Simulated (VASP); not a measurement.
# Si4Se3 (P-43m) in VASP: further runs

Runs on Si4Se3. Level: PBE. Tasks: single point.

Everything below comes from runs of VASP 6.6.1. Logs are shortened: lines on timing, memory, paths and dates and some standing lists are left out, and cuts for length are marked.

## (1) The cell of the first run

It takes space group P-43m (No. 215, cubic). Conventional cell: a = 5.203 Å, b = 5.203 Å, c = 5.203 Å, α = 90.00°, β = 90.00°, γ = 90.00°. Si (site symmetry 3m) has 3 Se at 2.56 Å and 3 Si at 2.58 Å within 3.4 Å. Se (site symmetry -42m) has 4 Si at 2.56 Å within 3.4 Å.

The cell was generated, and may not be a known phase.

## (2) Single point, PBE

Contents of INCAR:

```
PREC = Accurate ; ENCUT = 500
EDIFF = 1E-6 ; ISMEAR = 0
SIGMA = 0.2 ; LREAL = False
LASPH = True ; NELM = 120
ALGO = Normal ; ISIF = 2
LWAVE = False ; LCHARG = True
GGA = PE ; LELF = True
LVHAR = True ; NBANDS = 26
GGA_COMPAT = False
```

Contents of KPOINTS:

```
Automatic mesh
0
Gamma
  3 3 3
```

Contents of POSCAR:

```
Si4Se3
1.0
    5.2033271199      0.0000000000      0.0000000000
    0.0000000000      5.2033271199      0.0000000000
    0.0000000000      0.0000000000      5.2033271199
Si Se
4 3
Direct
    0.6750831966      0.6750831966      0.6750831966
    0.3249168034      0.3249168034      0.6750831966
    0.3249168034      0.6750831966      0.3249168034
    0.6750831966      0.3249168034      0.3249168034
    0.0000000000      0.0000000000      0.5000000000
    0.5000000000      0.0000000000      0.0000000000
    0.0000000000      0.5000000000      0.0000000000
```

Potentials or basis: VASP PAW PBE potentials, release 64 (Si, Se).

Run with:

```
$ cat potpaw_PBE.64/Si/POTCAR potpaw_PBE.64/Se/POTCAR > POTCAR
$ mpirun -np 1 vasp_std > vasp.out
```

OUTCAR:

```text
PREC = Accurate
   ENCUT = 500
   EDIFF = 1E-6
   ISMEAR = 0
   LREAL = False
   LASPH = True
   NELM = 120
   ISIF = 2
   GGA = PE

 ion  position               nearest neighbor table
   1  0.675  0.675  0.675-   5 2.56   6 2.56   7 2.56   2 2.58   3 2.58   4 2.58
   2  0.325  0.325  0.675-   5 2.56   6 2.56   7 2.56   1 2.58   3 2.58   4 2.58
   3  0.325  0.675  0.325-   5 2.56   6 2.56   7 2.56   1 2.58   2 2.58   4 2.58
   4  0.675  0.325  0.325-   5 2.56   6 2.56   7 2.56   1 2.58   2 2.58   3 2.58
   5  0.000  0.000  0.500-   1 2.56   2 2.56   3 2.56   4 2.56
   6  0.500  0.000  0.000-   1 2.56   2 2.56   3 2.56   4 2.56
   7  0.000  0.500  0.000-   1 2.56   2 2.56   3 2.56   4 2.56

  LATTYP: Found a simple cubic cell.
 ALAT       =     5.2033271199

  Lattice vectors:

 A1 = (   5.2033271199,   0.0000000000,   0.0000000000)
 A2 = (   0.0000000000,   5.2033271199,   0.0000000000)
 A3 = (   0.0000000000,   0.0000000000,   5.2033271199)

Analysis of symmetry for initial positions (statically):
=====================================================================
 Subroutine PRICEL returns:
 Original cell was already a primitive cell.

 Routine SETGRP: Setting up the symmetry group for a
 simple cubic supercell.

 Subroutine GETGRP returns: Found 24 space group operations
 (whereof 24 operations were pure point group operations)
 out of a pool of 48 trial point group operations.

The static configuration has the point symmetry T_d .

Analysis of symmetry for dynamics (positions and initial velocities):
=====================================================================
 Subroutine PRICEL returns:
 Original cell was already a primitive cell.

 Routine SETGRP: Setting up the symmetry group for a
 simple cubic supercell.

 Subroutine GETGRP returns: Found 24 space group operations
 (whereof 24 operations were pure point group operations)
 out of a pool of 48 trial point group operations.

The dynamic configuration has the point symmetry T_d .

 Subroutine INISYM returns: Found 24 space group operations
 (whereof 24 operations are pure point group operations),
 and found     1 'primitive' translations

----------------------------------------------------------------------------------------

                                     Primitive cell

  volume of cell :     140.8781

  direct lattice vectors                    reciprocal lattice vectors
     5.203327120  0.000000000  0.000000000     0.192184727  0.000000000  0.000000000
     0.000000000  5.203327120  0.000000000     0.000000000  0.192184727  0.000000000
     0.000000000  0.000000000  5.203327120     0.000000000  0.000000000  0.192184727

  length of vectors
     5.203327120  5.203327120  5.203327120     0.192184727  0.192184727  0.192184727

  position of ions in fractional coordinates (direct lattice)
     0.675083197  0.675083197  0.675083197
     0.324916803  0.324916803  0.675083197
     0.324916803  0.675083197  0.324916803
     0.675083197  0.324916803  0.324916803
     0.000000000  0.000000000  0.500000000
     0.500000000  0.000000000  0.000000000
     0.000000000  0.500000000  0.000000000

  ion indices of the primitive-cell ions
   primitive index   ion index
                 1           1
                 2           2
                 3           3
                 4           4
                 5           5
                 6           6
                 7           7

----------------------------------------------------------------------------------------

 KPOINTS: Automatic mesh

Automatic generation of k-mesh.
 Grid dimensions read from file:
 generate k-points for:    3    3    3

 Generating k-lattice:

  Cartesian coordinates                     Fractional coordinates (reciprocal lattice)
     0.064061576  0.000000000  0.000000000     0.333333333  0.000000000  0.000000000
     0.000000000  0.064061576  0.000000000     0.000000000  0.333333333  0.000000000
     0.000000000  0.000000000  0.064061576     0.000000000  0.000000000  0.333333333

  Length of vectors
     0.064061576  0.064061576  0.064061576

  Shift w.r.t. Gamma in fractional coordinates (k-lattice)
     0.000000000  0.000000000  0.000000000

 Subroutine IBZKPT returns following result:
 ===========================================

 Found      4 irreducible k-points:

 Following reciprocal coordinates:
            Coordinates               Weight
  0.000000  0.000000  0.000000      1.000000
  0.333333  0.000000  0.000000      6.000000
  0.333333  0.333333  0.000000     12.000000
  0.333333  0.333333  0.333333      8.000000
   k-points           NKPTS =      4   k-points in BZ     NKDIM =      4   number of bands    NBANDS=     26
   number of dos      NEDOS =    301   number of ions     NIONS =      7
   total plane-waves  NPLWV =  64000
   dimension x,y,z NGX =    40 NGY =   40 NGZ =   40
   dimension x,y,z NGXF=    80 NGYF=   80 NGZF=   80
   ions per type =               4   3
   NGX,Y,Z   is equivalent  to a cutoff of  12.78, 12.78, 12.78 a.u.
   NGXF,Y,Z  is equivalent  to a cutoff of  25.56, 25.56, 25.56 a.u.
 SYSTEM =  unknown system
   PREC   = accura    normal or accurate (medium, high low for compatibility)
   ISTART =      0    job   : 0-new  1-cont  2-samecut
   ICHARG =      2    charge: 1-file 2-atom 10-const
   ISPIN  =      1    spin polarized calculation?
   LNONCOLLINEAR =      F non collinear calculations
   LSORBIT =      F    spin-orbit coupling
   LASPH  =      T    aspherical Exc in radial PAW
   ENCUT  =  500.0 eV  36.75 Ry    6.06 a.u.   9.49  9.49  9.49*2*pi/ulx,y,z
   NELM   =    120;   NELMIN=  2; NELMDL= -5     # of ELM steps
   EDIFF  = 0.1E-05   stopping-criterion for ELM
   LREAL  =      F    real-space projection
   EDIFFG = 0.1E-04   stopping-criterion for IOM
   NSW    =      0    number of steps for IOM
   IBRION =     -1    ionic relax: 0-MD 1-quasi-New 2-CG
   NFREE  =      0    steps in history (QN), initial steepest desc. (CG)
   ISIF   =      2    stress and relaxation
   ISYM   =      2    0-nonsym 1-usesym 2-fastsym
   POTIM  = 0.5000    time-step for ionic-motion
   TEBEG  =    0.0;   TEEND  =   0.0 temperature during run
   PSTRESS=    0.0 pullay stress
   NELECT =      34.0000    total number of electrons
   NUPDOWN=      -1.0000    fix difference up-down
   EMIN   =  10.00;   EMAX   =-10.00  energy-range for DOS
   EFERMI =   0.00;   METHOD = LEGACY
   ISMEAR =     0;   SIGMA  =   0.20  broadening in eV -4-tet -1-fermi 0-gaus
   EFERMI_NEDOS =   21; number of points for ismear=-14 and -15
   IALGO  =     38    algorithm
   IMIX   =      4    mixing-type and parameters
     AMIX     =   0.40;   BMIX     =  1.00
     AMIX_MAG =   1.60;   BMIX_MAG =  1.00
  volume/ion in A,a.u.               =      20.13       135.81
  Fermi-wavevector in a.u.,A,eV,Ry     =   1.019264  1.926130 14.135080  1.038899
  Thomas-Fermi vector in A             =   2.152768
   LORBIT       =      0    0 simple, 1 ext, 2 COOP (PROOUT), +10 PAW based schemes
   GGA     = PE    functional components
   LHFCALC =     F    Hartree Fock is set to
   AEXX    =    0.0000 exact exchange contribution
   IVDW    =     0    specifies the selected vdW correction
   LEPSILON=     F    determine dielectric tensor
   LRPA    =     F    only Hartree local field effects (RPA)
 non-spin polarized calculation
 Gauss-broadening in eV      SIGMA  =   0.20
  energy-cutoff  :      500.00
  volume of cell :      140.88
 maximum number of plane-waves:      3695
 NGX is ok and might be reduce to    40

 number of electron      34.0000001 magnetization

 Free energy of the ion-electron system (eV)
  ---------------------------------------------------
  ext. energy  EPLUGINS =         0.00000000
  ---------------------------------------------------
  free energy    TOTEN  =       -31.07341011 eV

  energy without entropy =      -30.92559456  energy(sigma->0) =      -30.99950233

 E-fermi :   6.0874     XC(G=0):  -9.9024

 val. band max:        6.0767244218   @ k =   0.3333   0.3333   0.0000
 cond. band min:       6.1102610268   @ k =   0.3333   0.3333   0.3333
 fundamental gap:      0.0335366050
 Fermi energy:         6.0873602983

 k-point     1 :       0.0000    0.0000    0.0000
  band No.  band energies     occupation
      1      -9.1608      2.00000
      2      -7.2418      2.00000
      3      -7.2418      2.00000
      4      -3.5026      2.00000
      5      -2.0301      2.00000
      6      -2.0301      2.00000
[... 18 lines left out ...]
     25      10.0555      0.00000
     26      10.0555      0.00000

 k-point     2 :       0.3333    0.0000    0.0000
  band No.  band energies     occupation
      1      -8.7823      2.00000
      2      -7.7851      2.00000
      3      -7.2030      2.00000
      4      -4.1368      2.00000
      5      -1.7658      2.00000
      6      -1.7658      2.00000
[... 18 lines left out ...]
     25      11.3830      0.00000
     26      11.4291      0.00000

 k-point     3 :       0.3333    0.3333    0.0000
  band No.  band energies     occupation
      1      -8.4534      2.00000
      2      -7.7707      2.00000
      3      -7.5041      2.00000
      4      -4.6316      2.00000
      5      -1.5895      2.00000
      6      -1.3604      2.00000
[... 18 lines left out ...]
     25      10.6662      0.00000
     26      10.8732      0.00000

 k-point     4 :       0.3333    0.3333    0.3333
  band No.  band energies     occupation
      1      -8.1952      2.00000
      2      -7.6907      2.00000
      3      -7.6907      2.00000
      4      -4.6059      2.00000
      5      -2.1808      2.00000
      6      -2.1808      2.00000
[... 18 lines left out ...]
     25      10.9145      0.00000
     26      11.4930      0.00000

------------------------ aborting loop because EDIFF is reached ----------------------------------------

  FORCE on cell =-STRESS in cart. coord.  units (eV):
  Direction    XX          YY          ZZ          XY          YZ          ZX
  --------------------------------------------------------------------------------------
  -------------------------------------------------------------------------------------
  Total        0.0070097      0.0070097      0.0070097      0.0000000      0.0000000     -0.0000000
  in kB        0.0797197      0.0797197      0.0797197      0.0000000      0.0000000     -0.0000000
  external PRESSURE =       0.0797197 kB  Pullay stress =       0.0000000 kB

 VOLUME and BASIS-vectors are now :
 -----------------------------------------------------------------------------
  energy-cutoff  :      500.00
  volume of cell :      140.88
      direct lattice vectors                 reciprocal lattice vectors
     5.203327120  0.000000000  0.000000000     0.192184727  0.000000000  0.000000000
     0.000000000  5.203327120  0.000000000     0.000000000  0.192184727  0.000000000
     0.000000000  0.000000000  5.203327120     0.000000000  0.000000000  0.192184727

 POSITION                                       TOTAL-FORCE (eV/Angst)
 -----------------------------------------------------------------------------------
      3.51268      3.51268      3.51268         0.000584      0.000584      0.000584
      1.69065      1.69065      3.51268        -0.000584     -0.000584      0.000584
      1.69065      3.51268      1.69065        -0.000584      0.000584     -0.000584
      3.51268      1.69065      1.69065         0.000584     -0.000584     -0.000584
      0.00000      0.00000      2.60166        -0.000000     -0.000000     -0.000000
      2.60166      0.00000      0.00000        -0.000000     -0.000000     -0.000000
      0.00000      2.60166      0.00000        -0.000000     -0.000000     -0.000000
 -----------------------------------------------------------------------------------
    total drift:                                0.000000      0.000000      0.000000

  FREE ENERGIE OF THE ION-ELECTRON SYSTEM (eV)
  ---------------------------------------------------
  free  energy   TOTEN  =       -31.0734101103 eV

  energy  without entropy=      -30.9255945555  energy(sigma->0) =      -30.99950233
```

Wall time 36 s (1 thread of Intel Xeon 8259CL, shared host); peak memory 0.23 GiB.

What came out:

| Quantity | Value |
| --- | --- |
| Free energy | -31.0734 eV |
| Pressure | 0.0 GPa |
| Band gap on the k mesh | zero (bands 17 and 18 overlap by 0.61 eV) |

Levels at points of the mesh, in eV from the Fermi level:
| k point | band 14 | band 15 | band 16 | band 17 | band 18 | band 19 | band 20 | band 21 |
| --- | --- | --- | --- | --- | --- | --- | --- | --- |
| (0.00, 0.00, 0.00) | -1.77 | -1.77 | -0.58 | -0.58 | -0.58 | -0.27 | -0.27 | -0.27 |

Caveat: the k points lie up to 0.40 Å⁻¹ apart, too coarse for converged energies and pressures of a metal.

## (3) Single point, PBE

This run uses another cell than the first one, of 19.96 Å³/atom.

Contents of INCAR:

```
PREC = Accurate
ENCUT = 500
EDIFF = 1E-6
ISMEAR = 0
SIGMA = 0.2
LREAL = F
LASPH = T
NELM = 120
ALGO = Normal
ISIF = 2
LWAVE = F
LCHARG = F
GGA = PE
NBANDS = 26
GGA_COMPAT = F
```

Contents of KPOINTS:

```
regular mesh
0
Gamma
  3 3 3
```

Contents of POSCAR:

```
Si4Se3
1.0
    5.1889544809      0.0000000000      0.0000000000
    0.0000000000      5.1889544809      0.0000000000
    0.0000000000      0.0000000000      5.1889544809
Si Se
4 3
Direct
    0.1752505611      0.1752505611      0.1752505611
    0.8247494389      0.8247494389      0.1752505611
    0.8247494389      0.1752505611      0.8247494389
    0.1752505611      0.8247494389      0.8247494389
    0.5000000000      0.0000000000      0.5000000000
    0.0000000000      0.5000000000      0.5000000000
    0.5000000000      0.5000000000      0.0000000000
```

Potentials or basis: VASP PAW PBE potentials, release 64 (Si, Se).

Run with:

```
$ cat potpaw_PBE.64/Si/POTCAR potpaw_PBE.64/Se/POTCAR > POTCAR
$ mpirun -np 1 vasp_std > vasp.out
```

OUTCAR:

```text
PREC = Accurate
   ENCUT = 500
   EDIFF = 1E-6
   ISMEAR = 0
   LREAL = F
   LASPH = T
   NELM = 120
   ISIF = 2
   GGA = PE

 ion  position               nearest neighbor table
   1  0.175  0.175  0.175-   5 2.55   6 2.55   7 2.55   2 2.57   3 2.57   4 2.57
   2  0.825  0.825  0.175-   5 2.55   6 2.55   7 2.55   1 2.57   3 2.57   4 2.57
   3  0.825  0.175  0.825-   5 2.55   6 2.55   7 2.55   1 2.57   2 2.57   4 2.57
   4  0.175  0.825  0.825-   5 2.55   6 2.55   7 2.55   1 2.57   2 2.57   3 2.57
   5  0.500  0.000  0.500-   1 2.55   2 2.55   3 2.55   4 2.55
   6  0.000  0.500  0.500-   1 2.55   2 2.55   3 2.55   4 2.55
   7  0.500  0.500  0.000-   1 2.55   2 2.55   3 2.55   4 2.55

  LATTYP: Found a simple cubic cell.
 ALAT       =     5.1889544809

  Lattice vectors:

 A1 = (   5.1889544809,   0.0000000000,   0.0000000000)
 A2 = (   0.0000000000,   5.1889544809,   0.0000000000)
 A3 = (   0.0000000000,   0.0000000000,   5.1889544809)

Analysis of symmetry for initial positions (statically):
=====================================================================
 Subroutine PRICEL returns:
 Original cell was already a primitive cell.

[... 164 lines left out ...]
 Fermi energy:         6.1870705673

 k-point     1 :       0.0000    0.0000    0.0000
  band No.  band energies     occupation
      1      -9.1343      2.00000
      2      -7.1828      2.00000
      3      -7.1828      2.00000
      4      -3.4232      2.00000
      5      -1.9824      2.00000
      6      -1.9824      2.00000
[... 105 lines left out ...]
     25      11.0185      0.00000
     26      11.5869      0.00000

------------------------ aborting loop because EDIFF is reached ----------------------------------------

  FORCE on cell =-STRESS in cart. coord.  units (eV):
  Direction    XX          YY          ZZ          XY          YZ          ZX
  --------------------------------------------------------------------------------------
  -------------------------------------------------------------------------------------
  Total        0.4463575      0.4463575      0.4463575     -0.0000000      0.0000000      0.0000000
  in kB        5.1186317      5.1186317      5.1186317     -0.0000000      0.0000000      0.0000000
  external PRESSURE =       5.1186317 kB  Pullay stress =       0.0000000 kB

 VOLUME and BASIS-vectors are now :
 -----------------------------------------------------------------------------
  energy-cutoff  :      500.00
  volume of cell :      139.71
      direct lattice vectors                 reciprocal lattice vectors
     5.188954481  0.000000000  0.000000000     0.192717050  0.000000000  0.000000000
     0.000000000  5.188954481  0.000000000     0.000000000  0.192717050  0.000000000
     0.000000000  0.000000000  5.188954481     0.000000000  0.000000000  0.192717050

 POSITION                                       TOTAL-FORCE (eV/Angst)
 -----------------------------------------------------------------------------------
      0.90937      0.90937      0.90937        -0.017697     -0.017697     -0.017697
      4.27959      4.27959      0.90937         0.017697      0.017697     -0.017697
      4.27959      0.90937      4.27959         0.017697     -0.017697      0.017697
      0.90937      4.27959      4.27959        -0.017697      0.017697      0.017697
      2.59448      0.00000      2.59448        -0.000000     -0.000000     -0.000000
      0.00000      2.59448      2.59448        -0.000000     -0.000000     -0.000000
      2.59448      2.59448      0.00000        -0.000000     -0.000000     -0.000000
 -----------------------------------------------------------------------------------
    total drift:                                0.000000      0.000000      0.000000

  FREE ENERGIE OF THE ION-ELECTRON SYSTEM (eV)
  ---------------------------------------------------
  free  energy   TOTEN  =       -31.0712897734 eV

  energy  without entropy=      -30.9246574094  energy(sigma->0) =      -30.99797359
```

OSZICAR:

```text
N       E                     dE             d eps       ncg     rms          rms(c)
DAV:   1     0.117185418632E+03    0.11719E+03   -0.13412E+04   208   0.108E+03
DAV:   2    -0.218159549857E+02   -0.13900E+03   -0.13172E+03   252   0.176E+02
DAV:   3    -0.313194683177E+02   -0.95035E+01   -0.92673E+01   270   0.437E+01
DAV:   4    -0.314733160450E+02   -0.15385E+00   -0.15341E+00   246   0.633E+00
DAV:   5    -0.314763874046E+02   -0.30714E-02   -0.30658E-02   262   0.860E-01    0.830E+00
DAV:   6    -0.311177548234E+02    0.35863E+00   -0.54322E-01   252   0.318E+00    0.495E+00
DAV:   7    -0.310718995868E+02    0.45855E-01   -0.39117E-01   228   0.246E+00    0.119E+00
DAV:   8    -0.310710224160E+02    0.87717E-03   -0.51877E-02   226   0.106E+00    0.295E-01
DAV:   9    -0.310712114742E+02   -0.18906E-03   -0.27377E-03   244   0.281E-01    0.144E-01
DAV:  10    -0.310712576521E+02   -0.46178E-04   -0.50246E-04   236   0.101E-01    0.643E-02
DAV:  11    -0.310713028925E+02   -0.45240E-04   -0.15220E-04   246   0.612E-02    0.178E-02
DAV:  12    -0.310712888132E+02    0.14079E-04   -0.74868E-05   228   0.382E-02    0.114E-02
DAV:  13    -0.310712897734E+02   -0.96015E-06   -0.63010E-06   228   0.117E-02
   1 F= -.31071290E+02 E0= -.30997974E+02  d E =-.146632E+00
```

Run time: 34 s. Hardware: 1 thread of Intel Xeon 8259CL, shared host; peak memory 0.23 GiB.

Results:

* Free energy: -31.0713 eV
* Pressure: 0.5 GPa
* Largest force: 0.031 eV/Å
* Band gap on the k mesh: zero (bands 17 and 18 overlap by 0.61 eV)

Forces in eV/Å, atoms in the order of the input:
```
Si  -0.018 -0.018 -0.018
Si   0.018  0.018 -0.018
Si   0.018 -0.018  0.018
Si  -0.018  0.018  0.018
Se   0.000  0.000  0.000
Se   0.000  0.000  0.000
Se   0.000  0.000  0.000
```

Levels at points of the mesh, in eV from the Fermi level:
```tsv
k point	band 13	band 14	band 15	band 16	band 17	band 18	band 19	band 20	band 21	band 22
(0.00, 0.00, 0.00)	-2.99	-1.79	-1.79	-0.58	-0.58	-0.58	-0.29	-0.29	-0.29	-0.05
```

Caveat: the k points lie up to 0.40 Å⁻¹ apart, too coarse for converged energies and pressures of a metal.

The gap in the log of VASP goes by the Fermi energy; the results here count the filled bands.